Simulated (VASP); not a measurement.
# MgO (Fm-3m) in VASP: single point with PBE+D3(BJ)

Aim: the single point of MgO with PBE+D3(BJ).

Program: VASP 6.6.1. These are calculated values, not measurements. Logs are shortened: lines on timing, memory, paths and dates and some standing lists are left out, and cuts for length are marked.

## 1. The cell of the first run

Symmetry: Fm-3m, No. 225, cubic system. Conventional cell: a = 4.220 Å, b = 4.220 Å, c = 4.220 Å, α = 90.00°, β = 90.00°, γ = 90.00°. Within 2.8 Å of Mg (site symmetry m-3m) lie 6 O at 2.11 Å. Within 2.8 Å of O (site symmetry m-3m) lie 6 Mg at 2.11 Å.

## 2. Single point, PBE+D3(BJ)

File INCAR:

```
SYSTEM = MgO
PREC = Accurate
ENCUT = 840
EDIFF = 1E-6
ISMEAR = 0
SIGMA = 0.1
LREAL = .False.
LASPH = .True.
NELM = 120
ALGO = Normal
ISIF = 2
LWAVE = .False.
LCHARG = .False.
GGA = PE
IVDW = 12
NBANDS = 15
GGA_COMPAT = .False.
```

File KPOINTS:

```
regular mesh
0
Gamma
  8 8 8
  0 0 0
```

File POSCAR:

```
MgO
1.0
    0.0000000000      2.1100000000      2.1100000000
    2.1100000000      0.0000000000      2.1100000000
    2.1100000000      2.1100000000      0.0000000000
Mg O
1 1
Direct
    0.0000000000      0.0000000000      0.0000000000
    0.5000000000      0.5000000000      0.5000000000
```

Potentials or basis: VASP PAW PBE potentials, release 64 (Mg_sv, O).

The run is started by

```
$ cat potpaw_PBE.64/Mg_sv/POTCAR potpaw_PBE.64/O/POTCAR > POTCAR
$ mpirun -np 1 vasp_std > vasp.out
```

OUTCAR:

```text
SYSTEM = MgO
   PREC = Accurate
   ENCUT = 840
   EDIFF = 1E-6
   ISMEAR = 0
   LREAL = .False.
   LASPH = .True.
   NELM = 120
   ISIF = 2
   GGA = PE
   IVDW = 12
 IVDW          = 12

 ion  position               nearest neighbor table
   1  0.000  0.000  0.000-   2 2.11   2 2.11   2 2.11   2 2.11   2 2.11   2 2.11
   2  0.500  0.500  0.500-   1 2.11   1 2.11   1 2.11   1 2.11   1 2.11   1 2.11

  LATTYP: Found a face centered cubic cell.
 ALAT       =     4.2200000000

  Lattice vectors:

 A1 = (   0.0000000000,   2.1100000000,   2.1100000000)
 A2 = (   2.1100000000,   0.0000000000,   2.1100000000)
 A3 = (   2.1100000000,   2.1100000000,   0.0000000000)

Analysis of symmetry for initial positions (statically):
=====================================================================
 Subroutine PRICEL returns:
 Original cell was already a primitive cell.

 Routine SETGRP: Setting up the symmetry group for a
 face centered cubic supercell.

 Subroutine GETGRP returns: Found 48 space group operations
 (whereof 48 operations were pure point group operations)
 out of a pool of 48 trial point group operations.

The static configuration has the point symmetry O_h .

Analysis of symmetry for dynamics (positions and initial velocities):
=====================================================================
 Subroutine PRICEL returns:
 Original cell was already a primitive cell.

 Routine SETGRP: Setting up the symmetry group for a
 face centered cubic supercell.

 Subroutine GETGRP returns: Found 48 space group operations
 (whereof 48 operations were pure point group operations)
 out of a pool of 48 trial point group operations.

The dynamic configuration has the point symmetry O_h .

 Subroutine INISYM returns: Found 48 space group operations
 (whereof 48 operations are pure point group operations),
 and found     1 'primitive' translations

----------------------------------------------------------------------------------------

                                     Primitive cell

  volume of cell :      18.7879

  direct lattice vectors                    reciprocal lattice vectors
     0.000000000  2.110000000  2.110000000    -0.236966825  0.236966825  0.236966825
     2.110000000  0.000000000  2.110000000     0.236966825 -0.236966825  0.236966825
     2.110000000  2.110000000  0.000000000     0.236966825  0.236966825 -0.236966825

  length of vectors
     2.983990617  2.983990617  2.983990617     0.410438580  0.410438580  0.410438580

  position of ions in fractional coordinates (direct lattice)
     0.000000000  0.000000000  0.000000000
     0.500000000  0.500000000  0.500000000

  ion indices of the primitive-cell ions
   primitive index   ion index
                 1           1
                 2           2

----------------------------------------------------------------------------------------

 KPOINTS: regular mesh

Automatic generation of k-mesh.
 Grid dimensions read from file:
 generate k-points for:    8    8    8

 Generating k-lattice:

  Cartesian coordinates                     Fractional coordinates (reciprocal lattice)
    -0.029620853  0.029620853  0.029620853     0.125000000  0.000000000  0.000000000
     0.029620853 -0.029620853  0.029620853     0.000000000  0.125000000  0.000000000
     0.029620853  0.029620853 -0.029620853     0.000000000  0.000000000  0.125000000

  Length of vectors
     0.051304822  0.051304822  0.051304822

  Shift w.r.t. Gamma in fractional coordinates (k-lattice)
     0.000000000  0.000000000  0.000000000

 Subroutine IBZKPT returns following result:
 ===========================================

 Found     29 irreducible k-points:

 Following reciprocal coordinates:
            Coordinates               Weight
  0.000000  0.000000  0.000000      1.000000
  0.125000  0.000000  0.000000      8.000000
  0.250000  0.000000  0.000000      8.000000
  0.375000  0.000000  0.000000      8.000000
  0.500000  0.000000  0.000000      4.000000
  0.125000  0.125000  0.000000      6.000000
[... 16 lines left out ...]
  0.500000  0.250000  0.125000     48.000000
 -0.375000  0.250000  0.125000     24.000000
 [... further k-points ...]
   k-points           NKPTS =     29   k-points in BZ     NKDIM =     29   number of bands    NBANDS=     15
   number of dos      NEDOS =    301   number of ions     NIONS =      2
   total plane-waves  NPLWV =  21952
   dimension x,y,z NGX =    28 NGY =   28 NGZ =   28
   dimension x,y,z NGXF=    56 NGYF=   56 NGZF=   56
   ions per type =               1   1
   NGX,Y,Z   is equivalent  to a cutoff of  15.60, 15.60, 15.60 a.u.
   NGXF,Y,Z  is equivalent  to a cutoff of  31.20, 31.20, 31.20 a.u.
 SYSTEM =  MgO
   PREC   = accura    normal or accurate (medium, high low for compatibility)
   ISTART =      0    job   : 0-new  1-cont  2-samecut
   ICHARG =      2    charge: 1-file 2-atom 10-const
   ISPIN  =      1    spin polarized calculation?
   LNONCOLLINEAR =      F non collinear calculations
   LSORBIT =      F    spin-orbit coupling
   LASPH  =      T    aspherical Exc in radial PAW
   ENCUT  =  840.0 eV  61.74 Ry    7.86 a.u.   7.05  7.05  7.05*2*pi/ulx,y,z
   NELM   =    120;   NELMIN=  2; NELMDL= -5     # of ELM steps
   EDIFF  = 0.1E-05   stopping-criterion for ELM
   LREAL  =      F    real-space projection
   EDIFFG = 0.1E-04   stopping-criterion for IOM
   NSW    =      0    number of steps for IOM
   IBRION =     -1    ionic relax: 0-MD 1-quasi-New 2-CG
   NFREE  =      0    steps in history (QN), initial steepest desc. (CG)
   ISIF   =      2    stress and relaxation
   ISYM   =      2    0-nonsym 1-usesym 2-fastsym
   POTIM  = 0.5000    time-step for ionic-motion
   TEBEG  =    0.0;   TEEND  =   0.0 temperature during run
   PSTRESS=    0.0 pullay stress
   NELECT =      16.0000    total number of electrons
   NUPDOWN=      -1.0000    fix difference up-down
   EMIN   =  10.00;   EMAX   =-10.00  energy-range for DOS
   EFERMI =   0.00;   METHOD = LEGACY
   ISMEAR =     0;   SIGMA  =   0.10  broadening in eV -4-tet -1-fermi 0-gaus
   EFERMI_NEDOS =   21; number of points for ismear=-14 and -15
   IALGO  =     38    algorithm
   IMIX   =      4    mixing-type and parameters
     AMIX     =   0.40;   BMIX     =  1.00
     AMIX_MAG =   1.60;   BMIX_MAG =  1.00
  volume/ion in A,a.u.               =       9.39        63.39
  Fermi-wavevector in a.u.,A,eV,Ry     =   1.551752  2.932386 32.761943  2.407935
  Thomas-Fermi vector in A             =   2.656226
   LORBIT       =      0    0 simple, 1 ext, 2 COOP (PROOUT), +10 PAW based schemes
   GGA     = PE    functional components
   LHFCALC =     F    Hartree Fock is set to
   AEXX    =    0.0000 exact exchange contribution
   IVDW    =    12    specifies the selected vdW correction
   LEPSILON=     F    determine dielectric tensor
   LRPA    =     F    only Hartree local field effects (RPA)
 non-spin polarized calculation
 Gauss-broadening in eV      SIGMA  =   0.10
  energy-cutoff  :      840.00
  volume of cell :       18.79
 maximum number of plane-waves:      1056
   NGX = 15   NGY = 15   NGZ = 15

 number of electron      15.9999995 magnetization

 Free energy of the ion-electron system (eV)
  ---------------------------------------------------
  ext. energy  EPLUGINS =         0.00000000
  ---------------------------------------------------
  free energy    TOTEN  =       -11.87795719 eV

  energy without entropy =      -11.87795719  energy(sigma->0) =      -11.87795719

 E-fermi :   3.4007     XC(G=0): -11.3627

 val. band max:        2.8749267432   @ k =   0.0000   0.0000   0.0000
 cond. band min:       7.5600891984   @ k =   0.0000   0.0000   0.0000
 fundamental gap:      4.6851624552
 Fermi energy:         3.4007005122

 k-point     1 :       0.0000    0.0000    0.0000
  band No.  band energies     occupation
      1     -69.4127      2.00000
      2     -36.1381      2.00000
      3     -36.1381      2.00000
      4     -36.1381      2.00000
      5     -14.3449      2.00000
      6       2.8749      2.00000
      7       2.8749      2.00000
      8       2.8749      2.00000
      9       7.5601      0.00000
     10      18.6488      0.00000
     11      18.6488      0.00000
     12      18.6488      0.00000
     13      22.5469      0.00000
     14      24.3215      0.00000
     15      24.3215      0.00000

 k-point     2 :       0.1250    0.0000    0.0000
  band No.  band energies     occupation
      1     -69.4112      2.00000
      2     -36.1506      2.00000
      3     -36.1393      2.00000
      4     -36.1393      2.00000
      5     -14.1788      2.00000
      6       1.9251      2.00000
      7       2.7727      2.00000
      8       2.7727      2.00000
      9       8.4738      0.00000
     10      16.9715      0.00000
     11      19.0049      0.00000
     12      19.0049      0.00000
     13      23.3565      0.00000
     14      23.3565      0.00000
     15      24.7007      0.00000

 k-point     3 :       0.2500    0.0000    0.0000
  band No.  band energies     occupation
      1     -69.4084      2.00000
      2     -36.1808      2.00000
      3     -36.1424      2.00000
      4     -36.1424      2.00000
      5     -13.7488      2.00000
      6       0.2316      2.00000
      7       2.5367      2.00000
      8       2.5367      2.00000
      9       9.9225      0.00000
     10      15.4209      0.00000
     11      19.4939      0.00000
     12      19.4939      0.00000
     13      22.9641      0.00000
     14      22.9641      0.00000
     15      24.8297      0.00000
[... 343 lines left out ...]
 k-point    23 :       0.5000    0.2500    0.1250
  band No.  band energies     occupation
      1     -69.4039      2.00000
      2     -36.2025      2.00000
      3     -36.1654      2.00000
      4     -36.1513      2.00000
      5     -13.0764      2.00000
      6      -0.8024      2.00000
      7       1.1683      2.00000
      8       2.0153      2.00000
      9      12.3306      0.00000
     10      14.4955      0.00000
     11      16.7646      0.00000
     12      19.9714      0.00000
     13      22.5091      0.00000
     14      25.2199      0.00000
     15      28.8416      0.00000

 k-point    24 :      -0.3750    0.2500    0.1250
  band No.  band energies     occupation
      1     -69.4030      2.00000
      2     -36.2093      2.00000
      3     -36.1675      2.00000
      4     -36.1539      2.00000
      5     -12.9111      2.00000
      6      -1.0908      2.00000
      7       0.9624      2.00000
      8       1.8970      2.00000
      9      12.5139      0.00000
     10      15.0282      0.00000
     11      16.3366      0.00000
     12      19.7255      0.00000
     13      23.3447      0.00000
     14      24.8934      0.00000
     15      28.9782      0.00000

 [... further k-points ...]

------------------------ aborting loop because EDIFF is reached ----------------------------------------

 Edisp (eV)   -0.58282

 E8    (eV) :    -0.2282

  FORCE on cell =-STRESS in cart. coord.  units (eV):
  Direction    XX          YY          ZZ          XY          YZ          ZX
  --------------------------------------------------------------------------------------
  -------------------------------------------------------------------------------------
  Total      -0.15047    -0.15047    -0.15047    -0.00000    -0.00000     0.00000
  in kB     -12.83159   -12.83159   -12.83159    -0.00000    -0.00000     0.00000
  external pressure =      -12.83 kB  Pullay stress =        0.00 kB

 VOLUME and BASIS-vectors are now :
 -----------------------------------------------------------------------------
  energy-cutoff  :      840.00
  volume of cell :       18.79
      direct lattice vectors                 reciprocal lattice vectors
     0.000000000  2.110000000  2.110000000    -0.236966825  0.236966825  0.236966825
     2.110000000  0.000000000  2.110000000     0.236966825 -0.236966825  0.236966825
     2.110000000  2.110000000  0.000000000     0.236966825  0.236966825 -0.236966825

 POSITION                                       TOTAL-FORCE (eV/Angst)
 -----------------------------------------------------------------------------------
      0.00000      0.00000      0.00000        -0.000000     -0.000000     -0.000000
      2.11000      2.11000      2.11000         0.000000      0.000000      0.000000
 -----------------------------------------------------------------------------------
    total drift:                                0.000000      0.000000      0.000000

  FREE ENERGIE OF THE ION-ELECTRON SYSTEM (eV)
  ---------------------------------------------------
  free  energy   TOTEN  =       -12.4607723716 eV

  energy  without entropy=      -12.4607723716  energy(sigma->0) =      -12.46077237
```

Run time: 8.6 s. Hardware: 1 thread of Intel Xeon Platinum 8488C (Sapphire Rapids), shared host; peak memory 0.17 GiB.

Results:

- Free energy: -12.4608 eV
- Pressure: -1.3 GPa
- Band gap on the k mesh: 4.69 eV
- Dispersion energy per atom: -0.291 eV
